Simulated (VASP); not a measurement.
# CdGa2O2 (P-3m1) in VASP: a series of runs, part 2 of 2

VASP 6.6.1.

### 4 Single point, PBE

This run uses another cell than the first one, of 15.45 Å³/atom.

File INCAR:

```
PREC = Accurate ; ENCUT = 600
EDIFF = 1E-6 ; ISMEAR = 0
SIGMA = 0.1 ; LREAL = False
LASPH = True ; NELM = 120
ALGO = Normal ; ISIF = 2
LWAVE = False ; LCHARG = False
GGA = PE ; NBANDS = 33
GGA_COMPAT = False
```

File KPOINTS:

```
regular mesh
0
Gamma
  6 6 2
```

File POSCAR:

```
CdGa2O2
1.0
    3.1068967445      0.0000000000      0.0000000000
   -1.5534483722      2.6906515077      0.0000000000
    0.0000000000      0.0000000000      9.2408393498
Cd Ga O
1 2 2
Direct
    0.0000000000      0.0000000000      0.0000000000
    0.6666666667      0.3333333333      0.7328647701
    0.3333333333      0.6666666667      0.2671352299
    0.3333333333      0.6666666667      0.6524608562
    0.6666666667      0.3333333333      0.3475391438
```

Potentials or basis: VASP PAW PBE potentials, release 64 (Cd, Ga_d, O).

Run with:

```
$ cat potpaw_PBE.64/Cd/POTCAR potpaw_PBE.64/Ga_d/POTCAR potpaw_PBE.64/O/POTCAR > POTCAR
$ mpirun -np 1 vasp_std > vasp.out
```

OUTCAR:

```text
PREC = Accurate
   ENCUT = 600
   EDIFF = 1E-6
   ISMEAR = 0
   LREAL = False
   LASPH = True
   NELM = 120
   ISIF = 2
   GGA = PE

 ion  position               nearest neighbor table
   1  0.000  0.000  0.000-   2 3.05   3 3.05   3 3.05   2 3.05   2 3.05   3 3.05
   2  0.667  0.333  0.733-   4 1.94   4 1.94   4 1.94   1 3.05   1 3.05   1 3.05
   3  0.333  0.667  0.267-   5 1.94   5 1.94   5 1.94   1 3.05   1 3.05   1 3.05
   4  0.333  0.667  0.652-   2 1.94   2 1.94   2 1.94
   5  0.667  0.333  0.348-   3 1.94   3 1.94   3 1.94

  LATTYP: Found a hexagonal cell.
 ALAT       =     3.1068967445
 C/A-ratio  =     2.9742988293

  Lattice vectors:

 A1 = (   3.1068967445,   0.0000000000,   0.0000000000)
 A2 = (  -1.5534483722,   2.6906515077,   0.0000000000)
 A3 = (   0.0000000000,   0.0000000000,   9.2408393498)

Analysis of symmetry for initial positions (statically):
=====================================================================
 Subroutine PRICEL returns:
 Original cell was already a primitive cell.

 Routine SETGRP: Setting up the symmetry group for a
 hexagonal supercell.

 Subroutine GETGRP returns: Found 12 space group operations
 (whereof 12 operations were pure point group operations)
 out of a pool of 24 trial point group operations.

The static configuration has the point symmetry D_3d.

Analysis of symmetry for dynamics (positions and initial velocities):
=====================================================================
 Subroutine PRICEL returns:
 Original cell was already a primitive cell.

 Routine SETGRP: Setting up the symmetry group for a
 hexagonal supercell.

 Subroutine GETGRP returns: Found 12 space group operations
 (whereof 12 operations were pure point group operations)
 out of a pool of 24 trial point group operations.

The dynamic configuration has the point symmetry D_3d.

 Subroutine INISYM returns: Found 12 space group operations
 (whereof 12 operations are pure point group operations),
 and found     1 'primitive' translations

----------------------------------------------------------------------------------------

                                     Primitive cell

  volume of cell :      77.2495

  direct lattice vectors                    reciprocal lattice vectors
     3.106896745  0.000000000  0.000000000     0.321864575  0.185828599  0.000000000
    -1.553448372  2.690651508  0.000000000     0.000000000  0.371657198  0.000000000
     0.000000000  0.000000000  9.240839350     0.000000000  0.000000000  0.108215278

  length of vectors
     3.106896745  3.106896744  9.240839350     0.371657198  0.371657198  0.108215278

  position of ions in fractional coordinates (direct lattice)
     0.000000000  0.000000000  0.000000000
     0.666666667  0.333333333  0.732864770
     0.333333333  0.666666667  0.267135230
     0.333333333  0.666666667  0.652460856
     0.666666667  0.333333333  0.347539144

  ion indices of the primitive-cell ions
   primitive index   ion index
                 1           1
                 2           2
                 3           3
                 4           4
                 5           5

----------------------------------------------------------------------------------------
[... 32 lines left out ...]
  0.333333  0.166667  0.000000     12.000000
  0.333333  0.333333  0.000000      2.000000
  0.000000  0.000000  0.500000      1.000000
  0.166667  0.000000  0.500000      6.000000
  0.333333  0.000000  0.500000      6.000000
  0.500000  0.000000  0.500000      3.000000
  0.166667  0.166667  0.500000      6.000000
  0.333333  0.166667  0.500000     12.000000
  0.333333  0.333333  0.500000      2.000000
   k-points           NKPTS =     14   k-points in BZ     NKDIM =     14   number of bands    NBANDS=     33
   number of dos      NEDOS =    301   number of ions     NIONS =      5
   total plane-waves  NPLWV =  62720
   dimension x,y,z NGX =    28 NGY =   28 NGZ =   80
   dimension x,y,z NGXF=    56 NGYF=   56 NGZF=  160
   ions per type =               1   2   2
   NGX,Y,Z   is equivalent  to a cutoff of  14.98, 14.98, 14.39 a.u.
   NGXF,Y,Z  is equivalent  to a cutoff of  29.96, 29.96, 28.78 a.u.
 SYSTEM =  unknown system
   PREC   = accura    normal or accurate (medium, high low for compatibility)
   ISTART =      0    job   : 0-new  1-cont  2-samecut
   ICHARG =      2    charge: 1-file 2-atom 10-const
   ISPIN  =      1    spin polarized calculation?
   LNONCOLLINEAR =      F non collinear calculations
   LSORBIT =      F    spin-orbit coupling
   LASPH  =      T    aspherical Exc in radial PAW
   ENCUT  =  600.0 eV  44.10 Ry    6.64 a.u.   6.21  6.21 18.46*2*pi/ulx,y,z
   NELM   =    120;   NELMIN=  2; NELMDL= -5     # of ELM steps
   EDIFF  = 0.1E-05   stopping-criterion for ELM
   LREAL  =      F    real-space projection
   EDIFFG = 0.1E-04   stopping-criterion for IOM
   NSW    =      0    number of steps for IOM
   IBRION =     -1    ionic relax: 0-MD 1-quasi-New 2-CG
   NFREE  =      0    steps in history (QN), initial steepest desc. (CG)
   ISIF   =      2    stress and relaxation
   ISYM   =      2    0-nonsym 1-usesym 2-fastsym
   POTIM  = 0.5000    time-step for ionic-motion
   TEBEG  =    0.0;   TEEND  =   0.0 temperature during run
   PSTRESS=    0.0 pullay stress
   NELECT =      50.0000    total number of electrons
   NUPDOWN=      -1.0000    fix difference up-down
   EMIN   =  10.00;   EMAX   =-10.00  energy-range for DOS
   EFERMI =   0.00;   METHOD = LEGACY
   ISMEAR =     0;   SIGMA  =   0.10  broadening in eV -4-tet -1-fermi 0-gaus
   EFERMI_NEDOS =   21; number of points for ismear=-14 and -15
   IALGO  =     38    algorithm
   IMIX   =      4    mixing-type and parameters
     AMIX     =   0.40;   BMIX     =  1.00
     AMIX_MAG =   1.60;   BMIX_MAG =  1.00
  volume/ion in A,a.u.               =      15.45       104.26
  Fermi-wavevector in a.u.,A,eV,Ry     =   1.416119  2.676076 27.285010  2.005392
  Thomas-Fermi vector in A             =   2.537486
   LORBIT       =      0    0 simple, 1 ext, 2 COOP (PROOUT), +10 PAW based schemes
   GGA     = PE    functional components
   LHFCALC =     F    Hartree Fock is set to
   AEXX    =    0.0000 exact exchange contribution
   IVDW    =     0    specifies the selected vdW correction
   LEPSILON=     F    determine dielectric tensor
   LRPA    =     F    only Hartree local field effects (RPA)
 non-spin polarized calculation
 Gauss-broadening in eV      SIGMA  =   0.10
  energy-cutoff  :      600.00
  volume of cell :       77.25
 maximum number of plane-waves:      2605
 NGX is ok and might be reduce to    28

 number of electron      50.0000003 magnetization

 Free energy of the ion-electron system (eV)
  ---------------------------------------------------
  ext. energy  EPLUGINS =         0.00000000
  ---------------------------------------------------
  free energy    TOTEN  =       -21.48777261 eV

  energy without entropy =      -21.48376248  energy(sigma->0) =      -21.48576755

 E-fermi :   3.7268     XC(G=0): -10.6033

 val. band max:        3.6199375198   @ k =   0.3333   0.1667   0.5000
 cond. band min:       4.0275247640   @ k =   0.3333   0.3333   0.0000
 fundamental gap:      0.4075872442
 Fermi energy:         3.7267941432

 k-point     1 :       0.0000    0.0000    0.0000
  band No.  band energies     occupation
      1     -16.1384      2.00000
      2     -16.0288      2.00000
      3     -11.2348      2.00000
      4     -11.2348      2.00000
      5     -11.2332      2.00000
      6     -11.2332      2.00000
[... 493 lines left out ...]
     32      11.0985      0.00000
     33      12.1186      0.00000

------------------------ aborting loop because EDIFF is reached ----------------------------------------

  FORCE on cell =-STRESS in cart. coord.  units (eV):
  Direction    XX          YY          ZZ          XY          YZ          ZX
  --------------------------------------------------------------------------------------
  -------------------------------------------------------------------------------------
  Total        0.2243850      0.2243850      0.0679822      0.0000000      0.0000000      0.0000000
  in kB        4.6538110      4.6538110      1.4099717      0.0000000      0.0000000      0.0000000
  external PRESSURE =       3.5725312 kB  Pullay stress =       0.0000000 kB

 VOLUME and BASIS-vectors are now :
 -----------------------------------------------------------------------------
  energy-cutoff  :      600.00
  volume of cell :       77.25
      direct lattice vectors                 reciprocal lattice vectors
     3.106896745  0.000000000  0.000000000     0.321864575  0.185828599  0.000000000
    -1.553448372  2.690651508  0.000000000     0.000000000  0.371657198  0.000000000
     0.000000000  0.000000000  9.240839350     0.000000000  0.000000000  0.108215278

 POSITION                                       TOTAL-FORCE (eV/Angst)
 -----------------------------------------------------------------------------------
      0.00000      0.00000      0.00000        -0.000000      0.000000     -0.000000
      1.55345      0.89688      6.77229        -0.000000      0.000000      0.050651
     -0.00000      1.79377      2.46855         0.000000     -0.000000     -0.050651
     -0.00000      1.79377      6.02929        -0.000000      0.000000     -0.045810
      1.55345      0.89688      3.21155        -0.000000     -0.000000      0.045810
 -----------------------------------------------------------------------------------
    total drift:                                0.000000      0.000000      0.000000

  FREE ENERGIE OF THE ION-ELECTRON SYSTEM (eV)
  ---------------------------------------------------
  free  energy   TOTEN  =       -21.4877726147 eV

  energy  without entropy=      -21.4837624810  energy(sigma->0) =      -21.48576755
```

stdout:

```text
POSCAR found type information on POSCAR CdGaO
 POSCAR found :  3 types and       5 ions
 scaLAPACK will be used
 LDA part: xc-table for (Slater+PW92), standard interpolation
 POSCAR, INCAR and KPOINTS ok, starting setup
 FFT: planning ... GRIDC
 FFT: planning ... GRID_SOFT
 FFT: planning ... GRID
 WAVECAR not read
 entering main loop
```

It took 47 s on 1 thread of Intel Xeon 8481C, shared host; peak memory 0.26 GiB.

What came out:

```yaml
Free_energy: -21.4878 eV
Pressure: 0.4 GPa
Largest_force: 0.051 eV/Å
Band_gap_on_the_k_mesh: zero (bands 25 and 26 overlap by 0.05 eV)
```

Forces on the atoms (eV/Å):
```
Cd   0.000  0.000  0.000
Ga   0.000  0.000  0.051
Ga   0.000  0.000 -0.051
O    0.000  0.000 -0.046
O    0.000  0.000  0.046
```

Stress tensor (GPa, compression positive):
```
0.47 0.00 0.00
0.00 0.47 0.00
0.00 0.00 0.14
```

Caveat: the k points lie up to 0.39 Å⁻¹ apart.

### 5 The runs side by side

```tsv
task	cell	k mesh	smearing	gap on the mesh (eV)	pressure (GPa)	relaxed volume (Å³/atom)	largest force (eV/Å)
relaxation of cell and atoms	relaxed from a = 3.350, b = 3.350, c = 7.770 Å, angles 90.0, 90.0, 120.0°, 5 atoms, atomic positions A	4 × 4 × 2	gaussian 0.15 eV	none	0.4	15.33	0.02
relaxation of cell and atoms	relaxed from a = 3.606, b = 3.606, c = 6.237 Å, angles 90.0, 90.0, 120.0°, 5 atoms, atomic positions B	4 × 4 × 2	gaussian 0.15 eV	none	0.0	14.44	0.05
single point	a = 3.107, b = 3.107, c = 9.241 Å, angles 90.0, 90.0, 120.0°, 5 atoms, atomic positions C	6 × 6 × 2	gaussian 0.1 eV	none	0.4	-	0.05
```

Alike in all rows: level PBE; potentials or basis VASP PAW PBE potentials, release 64 (Cd, Ga_d, O); no spin polarisation; cutoff (eV) 600.

Caveats: all runs use coarse meshes; a cell axis changed by over 15 % at a fixed basis, so the end point is rough (at least some runs); the relaxation stopped at a loose force limit of 0.08 eV/Å, so its end isn't a converged minimum (at least some runs).

Total energies depend on the potentials used, so only differences within one code and one set of settings carry meaning.

The gap in the log of VASP goes by the Fermi energy; the results here count the filled bands.